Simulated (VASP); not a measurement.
Crystal: In3B2H3.

```
In B H
1.0
     4.96441    0.00000    0.00000
     0.00000    4.96441    0.00000
     0.00000    0.00000    4.96441
In B H
3 2 3
Direct
  0.50000 0.00000 0.00000
  0.00000 0.50000 0.00000
  0.00000 0.00000 0.50000
  0.00000 0.00000 0.00000
  0.50000 0.50000 0.50000
  0.00000 0.50000 0.50000
  0.50000 0.00000 0.50000
  0.50000 0.50000 0.00000
```

The cell was generated, and may not be a known phase.

| Quantity | Value |
| --- | --- |
| Program | VASP 6.6.1 |
| Task | relaxation of cell and atoms |
| Functional | PBE |
| Potentials or basis | VASP PAW PBE potentials, release 64 (In_d, B, H) |
| Cutoff | 500 eV |
| k mesh | 3 × 3 × 3 |
| Occupations | gaussian, width 0.15 eV |
| Spin | no spin polarisation |

At the start: pressure -5.1 GPa; volume 15.29 Å³/atom.

**Question.** How do energy, volume and symmetry change on relaxing?

**Answer.** Over 3 steps the energy falls by 30.2 meV/atom and the volume is 13.65 Å³/atom (-10.8 %); space group Pm-3m (No. 221, to 0.1 Å) before and after.

The path:
| step | energy change (eV) | largest force (eV/Å) | pressure (GPa) | volume (Å³) |
| --- | --- | --- | --- | --- |
| 1 | 0.0000 | 0.0000 | -5.12 | 122.35 |
| 2 | -0.2024 | 0.0000 | -2.36 | 113.90 |
| 3 | -0.2413 | 0.0000 | -0.20 | 109.17 |

Final structure:
```xyz
8
Lattice="4.7793 0.0000 0.0000 0.0000 4.7793 0.0000 0.0000 0.0000 4.7793" Properties=species:S:1:pos:R:3 pbc="T T T"
In    2.3896    0.0000    0.0000
In    0.0000    2.3896    0.0000
In    0.0000    0.0000    2.3896
B     0.0000    0.0000    0.0000
B     2.3896    2.3896    2.3896
H     0.0000    2.3896    2.3896
H     2.3896    0.0000    2.3896
H     2.3896    2.3896    0.0000
```

Caveat: the k points lie up to 0.44 Å⁻¹ apart in the final cell, too coarse for converged energies and pressures of a metal.

Timing: the PBE cell relaxation behind this (8 atoms in its input) took 95 s of wall time on one MPI rank of Intel Xeon 8259CL. Launch command: `mpirun -np 1 vasp_std > vasp.out`. The host was shared, so the time is rough.
